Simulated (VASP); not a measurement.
# Al3VF (P4mm) in VASP: further runs

The runs below take Al3VF through single point, with PBE.

All numbers are computed with VASP 6.6.1; they aren't measurements. Logs are shortened: lines on timing, memory, paths and dates and some standing lists are left out, and cuts for length are marked.

### Step 1. The cell of the first run

Symmetry: P4mm, No. 99, tetragonal system. Conventional cell: a = 3.774 Å, b = 3.774 Å, c = 4.780 Å, α = 90.00°, β = 90.00°, γ = 90.00°. Al (site symmetry 2mm) has 2 V at 2.04 Å and 6 Al at 2.66 to 2.67 Å within 2.7 Å. Within 2.8 Å of Al (site symmetry 4mm) lie 2 V at 2.12 to 2.66 Å and 4 Al at 2.66 Å and 4 F at 2.72 Å. Within 2.7 Å of V (site symmetry 4mm) lie 6 Al at 2.04 to 2.66 Å. Within 3.6 Å of F (site symmetry 4mm) lie 12 Al at 2.72 to 3.05 Å and 4 V at 3.11 Å.

The cell was generated, and may not be a known phase.

### Step 2. Single point, PBE, collinear spin, ferromagnetic start

File INCAR:

```
SYSTEM = Al3VF
ALGO     = Normal         ! electronic algorithm
EDIFF    = 1E-6           ! SCF threshold, eV
ENCUT    = 600            ! plane-wave cutoff, eV
GGA      = PE             ! functional
GGA_COMPAT= .FALSE.      
ISIF     = 2              ! what is computed and relaxed
ISMEAR   = 0              ! smearing method
ISPIN    = 2              ! spin polarisation
LASPH    = .TRUE.         ! aspherical terms in the spheres
LCHARG   = .FALSE.        ! write CHGCAR
LMAXMIX  = 4              ! l up to which the mixer works
LORBIT   = 11             ! projections on sites
LREAL    = .FALSE.        ! projectors in reciprocal space
LWAVE    = .FALSE.        ! write WAVECAR
MAGMOM   = 0 0 0 2 0      ! initial moments
NBANDS   = 26             ! bands
NELM     = 200            ! most SCF steps
PREC     = Accurate       ! precision mode
SIGMA    = 0.1            ! smearing width, eV
```

File KPOINTS:

```
k-points
0
G
  4 4 4
  0 0 0
```

File POSCAR:

```
Al3VF
1.0
    3.7735161600      0.0000000000      0.0000000000
    0.0000000000      3.7735161600      0.0000000000
    0.0000000000      0.0000000000      4.7804168600
Al V F
3 1 1
Direct
    0.0000000000      0.5000000000      0.5000000000
    0.5000000000      0.0000000000      0.5000000000
    0.5000000000      0.5000000000      0.1076000000
    0.5000000000      0.5000000000      0.6650000200
    0.0000000000      0.0000000000      0.0000000000
```

Potentials or basis: VASP PAW PBE potentials, release 64 (Al, V_sv, F).

On the command line:

```console
$ cat potpaw_PBE.64/Al/POTCAR potpaw_PBE.64/V_sv/POTCAR potpaw_PBE.64/F/POTCAR > POTCAR
$ mpirun -np 1 vasp_std > vasp.out
```

OUTCAR:

```text
SYSTEM = Al3VF
   EDIFF = 1E-6
   ENCUT = 600
   GGA = PE
   ISIF = 2
   ISMEAR = 0
   ISPIN = 2
   LASPH = .TRUE.
   LORBIT = 11
   LREAL = .FALSE.
   NELM = 200
   PREC = Accurate

 ion  position               nearest neighbor table
   1  0.000  0.500  0.500-   4 2.04   4 2.04   3 2.66   3 2.66   2 2.67   2 2.67   2 2.67   2 2.67

   2  0.500  0.000  0.500-   4 2.04   4 2.04   3 2.66   3 2.66   1 2.67   1 2.67   1 2.67   1 2.67

   3  0.500  0.500  0.108-   4 2.12   2 2.66   1 2.66   2 2.66   1 2.66   4 2.66
   4  0.500  0.500  0.665-   1 2.04   2 2.04   2 2.04   1 2.04   3 2.12   3 2.66
   5  0.000  0.000  0.000-

  LATTYP: Found a simple tetragonal cell.
 ALAT       =     3.7735161600
 C/A-ratio  =     1.2668335466

  Lattice vectors:

 A1 = (   3.7735161600,   0.0000000000,   0.0000000000)
 A2 = (   0.0000000000,   3.7735161600,   0.0000000000)
 A3 = (   0.0000000000,   0.0000000000,   4.7804168600)

Analysis of symmetry for initial positions (statically):
=====================================================================
 Subroutine PRICEL returns:
 Original cell was already a primitive cell.

 Routine SETGRP: Setting up the symmetry group for a
 simple tetragonal supercell.

 Subroutine GETGRP returns: Found  8 space group operations
 (whereof  8 operations were pure point group operations)
 out of a pool of 16 trial point group operations.

The static configuration has the point symmetry C_4v.

Analysis of symmetry for dynamics (positions and initial velocities):
=====================================================================
 Subroutine PRICEL returns:
 Original cell was already a primitive cell.

 Routine SETGRP: Setting up the symmetry group for a
 simple tetragonal supercell.

 Subroutine GETGRP returns: Found  8 space group operations
 (whereof  8 operations were pure point group operations)
 out of a pool of 16 trial point group operations.

The dynamic configuration has the point symmetry C_4v.

Analysis of structural, dynamic, and magnetic symmetry:
=====================================================================
 Subroutine PRICEL returns:
 Original cell was already a primitive cell.

 Routine SETGRP: Setting up the symmetry group for a
 simple tetragonal supercell.

 Subroutine GETGRP returns: Found  8 space group operations
 (whereof  8 operations were pure point group operations)
 out of a pool of 16 trial point group operations.

The overall configuration has the point symmetry C_4v.

 Subroutine INISYM returns: Found  8 space group operations
[... 125 lines left out ...]
   LEPSILON=     F    determine dielectric tensor
   LRPA    =     F    only Hartree local field effects (RPA)
 spin polarized calculation
 Gauss-broadening in eV      SIGMA  =   0.10
  energy-cutoff  :      600.00
  volume of cell :       68.07
 maximum number of plane-waves:      2307
   NGX = 15   NGY = 15   NGZ = 19

 number of electron      29.0000000 magnetization       0.1652141

 Free energy of the ion-electron system (eV)
  ---------------------------------------------------
  ext. energy  EPLUGINS =         0.00000000
  ---------------------------------------------------
  free energy    TOTEN  =       -15.88191223 eV

  energy without entropy =      -15.86437441  energy(sigma->0) =      -15.87314332

 E-fermi :   7.1603     XC(G=0): -10.7062

 val. band max:        7.1584099790   @ k =   0.5000   0.0000   0.0000
 cond. band min:       7.1676991832   @ k =   0.5000   0.2500   0.2500
 fundamental gap:      0.0092892042
 Fermi energy:         7.1602507164

 spin component 1

 k-point     1 :       0.0000    0.0000    0.0000
  band No.  band energies     occupation
      1     -55.3462      1.00000
      2     -29.5115      1.00000
      3     -29.5115      1.00000
      4     -29.4090      1.00000
      5     -15.3360      1.00000
      6      -1.6480      1.00000
[... 511 lines left out ...]
     25      19.0515      0.00000
     26      19.0515      0.00000
 Fermi energy:         7.1602507164

 spin component 2

 k-point     1 :       0.0000    0.0000    0.0000
  band No.  band energies     occupation
      1     -55.2370      1.00000
      2     -29.3876      1.00000
      3     -29.3876      1.00000
      4     -29.3312      1.00000
      5     -15.3227      1.00000
      6      -1.6353      1.00000
[... 511 lines left out ...]
     25      19.0774      0.00000
     26      19.0774      0.00000

------------------------ aborting loop because EDIFF is reached ----------------------------------------

  FORCE on cell =-STRESS in cart. coord.  units (eV):
  Direction    XX          YY          ZZ          XY          YZ          ZX
  --------------------------------------------------------------------------------------
  -------------------------------------------------------------------------------------
  Total       21.2728000     21.2728000     21.3135447      0.0000000      0.0000000     -0.0000000
  in kB      500.6993659    500.6993659    501.6583776      0.0000000      0.0000000     -0.0000000
  external PRESSURE =     501.0190365 kB  Pullay stress =       0.0000000 kB

 VOLUME and BASIS-vectors are now :
 -----------------------------------------------------------------------------
  energy-cutoff  :      600.00
  volume of cell :       68.07
      direct lattice vectors                 reciprocal lattice vectors
     3.773516160  0.000000000  0.000000000     0.265004828  0.000000000  0.000000000
     0.000000000  3.773516160  0.000000000     0.000000000  0.265004828  0.000000000
     0.000000000  0.000000000  4.780416860     0.000000000  0.000000000  0.209186778

 POSITION                                       TOTAL-FORCE (eV/Angst)
 -----------------------------------------------------------------------------------
      0.00000      1.88676      2.39021        -0.000000     -0.000000     -3.928028
      1.88676      0.00000      2.39021        -0.000000     -0.000000     -3.928028
      1.88676      1.88676      0.51437        -0.000000     -0.000000      4.985919
      1.88676      1.88676      3.17898         0.000000      0.000000      2.184889
      0.00000      0.00000      0.00000        -0.000000     -0.000000      0.685247
 -----------------------------------------------------------------------------------
    total drift:                                0.000000      0.000000      0.000313

  FREE ENERGIE OF THE ION-ELECTRON SYSTEM (eV)
  ---------------------------------------------------
  free  energy   TOTEN  =       -15.8819122309 eV

  energy  without entropy=      -15.8643744088  energy(sigma->0) =      -15.87314332

 total charge

# of ion       s       p       d       tot
------------------------------------------
    1        0.554   0.472   0.000   1.026
    2        0.554   0.472   0.000   1.026
    3        0.544   0.338   0.000   0.882
    4        2.388   6.255   4.002  12.645
    5        1.755   4.236   0.000   5.992
--------------------------------------------------
tot          5.795  11.773   4.002  21.570

 magnetization (x)

# of ion       s       p       d       tot
------------------------------------------
    1       -0.000   0.002   0.000   0.002
    2       -0.000   0.002   0.000   0.002
    3       -0.001   0.000   0.000  -0.001
    4        0.001   0.003   0.124   0.129
    5        0.000   0.007   0.000   0.007
--------------------------------------------------
tot          0.001   0.014   0.124   0.138
```

Run time: 88 s. Hardware: 1 thread of Intel Xeon Platinum 8259CL at 2.50GHz (Skylake/Cascade Lake), shared host; peak memory 0.24 GiB.

What came out:

```yaml
Free_energy: -15.8819 eV
Pressure: 50.1 GPa
Largest_force: 4.986 eV/Å
Net_moment: 0.17 μB per cell
Site_moments: Al +0.00, -0.00 (each value once); V +0.13; F +0.01 μB
Valence_electrons_inside_the_program's_atomic_spheres: Al 1.03, 0.88 (each value once); V 12.64; F 5.99
```

Forces on the atoms (eV/Å):
```
Al   0.000  0.000 -3.928
Al   0.000  0.000 -3.928
Al   0.000  0.000  4.986
V    0.000  0.000  2.185
F    0.000  0.000  0.685
```

Levels at points of the mesh, in eV from the Fermi level:
Spin up:
| k point | band 12 | band 13 | band 14 | band 15 | band 16 | band 17 | band 18 | band 19 |
| --- | --- | --- | --- | --- | --- | --- | --- | --- |
| (0.00, 0.00, 0.00) | -1.10 | -1.10 | -0.74 | 0.23 | 2.41 | 2.41 | 2.57 | 3.55 |
| (0.50, 0.00, 0.00) | -0.63 | -0.60 | -0.51 | 0.00 | 0.82 | 1.56 | 2.59 | 3.36 |
| (0.50, 0.50, 0.00) | -3.11 | -0.02 | 0.35 | 0.50 | 0.50 | 1.57 | 2.09 | 2.09 |
| (0.00, 0.00, 0.50) | -1.26 | -1.26 | -1.26 | 0.26 | 2.89 | 2.90 | 2.90 | 4.19 |
| (0.50, 0.00, 0.50) | -1.38 | -0.95 | -0.79 | -0.77 | 0.29 | 2.07 | 4.58 | 5.35 |
| (0.50, 0.50, 0.50) | -1.99 | -1.70 | 0.36 | 0.37 | 0.46 | 0.46 | 2.32 | 2.46 |
Spin down:
```tsv
k point	band 11	band 12	band 13	band 14	band 15	band 16	band 17	band 18
(0.00, 0.00, 0.00)	-2.16	-1.05	-1.05	-0.72	0.40	2.46	2.46	2.61
(0.50, 0.00, 0.00)	-2.43	-0.53	-0.50	-0.44	0.05	0.86	1.56	2.63
(0.50, 0.50, 0.00)	-3.08	-3.08	0.05	0.41	0.57	0.57	1.61	2.11
(0.00, 0.00, 0.50)	-1.99	-1.21	-1.21	-1.21	0.43	2.88	2.96	2.96
(0.50, 0.00, 0.50)	-1.68	-1.35	-0.89	-0.73	-0.66	0.35	2.13	4.64
(0.50, 0.50, 0.50)	-3.60	-1.94	-1.66	0.41	0.45	0.51	0.51	2.40
```

Caveat: the k points lie up to 0.42 Å⁻¹ apart; forces of over 1 eV/Å act on the atoms, so gaps and moduli don't describe the material at rest. With open d or f shells a metallic result of PBE can be an artefact of self-interaction; +U or a hybrid may open a gap.

### Step 3. Single point, PBE

This run uses another cell than the first one, of 22.10 Å³/atom.

File INCAR:

```
  PREC = Accurate
  ENCUT = 600
  EDIFF = 1E-6
  ISMEAR = 0
  SIGMA = 0.1
  LREAL = F
  LASPH = T
  NELM = 120
  ALGO = Normal
  ISIF = 2
  LWAVE = F
  LCHARG = F
  GGA = PE
  NBANDS = 22
  GGA_COMPAT = F
```

File KPOINTS:

```
regular mesh
0
Gamma
  8 8 8
```

File POSCAR:

```
Al3VF
1.0
    4.6313034722      0.0000000000      0.0000000000
    0.0000000000      4.6313034722      0.0000000000
    0.0000000000      0.0000000000      5.1522070061
Al V F
3 1 1
Direct
    0.0000000000      0.5000000000      0.3865310059
    0.5000000000      0.0000000000      0.3865310059
    0.5000000000      0.5000000000      0.0989092047
    0.5000000000      0.5000000000      0.5882625279
    0.0000000000      0.0000000000      0.3123662757
```

Potentials or basis: VASP PAW PBE potentials, release 64 (Al, V_sv, F).

On the command line:

```console
$ cat potpaw_PBE.64/Al/POTCAR potpaw_PBE.64/V_sv/POTCAR potpaw_PBE.64/F/POTCAR > POTCAR
$ mpirun -np 1 vasp_std > vasp.out
```

Wall time 3.7 min (1 thread of Intel Xeon Platinum 8259CL at 2.50GHz (Skylake/Cascade Lake), shared host); peak memory 0.39 GiB.

The run converged. Its results:

```
Free energy            : -22.0425 eV
Pressure               : -0.1 GPa
Largest force          : 0.016 eV/Å
Band gap on the k mesh : zero (an odd number of electrons rules out a gap without spin polarisation)
```

Forces in eV/Å, atoms in the order of the input:
```
Al   0.000  0.000 -0.004
Al   0.000  0.000 -0.004
Al   0.000  0.000 -0.011
V    0.000  0.000  0.016
F    0.000  0.000  0.003
```

Levels at points of the mesh, in eV from the Fermi level:
```
           k point  band 10  band 11  band 12  band 13  band 14  band 15  band 16  band 17  band 18  band 19
(0.00, 0.00, 0.00)    -2.58    -2.23    -1.08    -1.08    -0.70     0.29     1.11     1.11     1.24     1.43
(0.50, 0.00, 0.00)    -4.52    -2.04    -1.40    -0.47    -0.04     0.15     0.20     1.16     1.19     1.59
(0.50, 0.50, 0.00)    -2.67    -2.67    -0.80    -0.68    -0.09     0.09     0.09     0.81     1.06     1.06
(0.00, 0.00, 0.50)    -3.40    -2.39    -1.29    -1.29    -0.88     0.32     0.77     2.22     2.22     3.02
(0.50, 0.00, 0.50)    -4.32    -3.17    -1.59    -1.09    -0.80    -0.12     0.17     1.29     2.35     2.46
(0.50, 0.50, 0.50)    -2.56    -2.56    -2.09    -0.78    -0.78    -0.58    -0.07    -0.06     1.39     1.39
```

Caveat: the run has no spin polarisation.
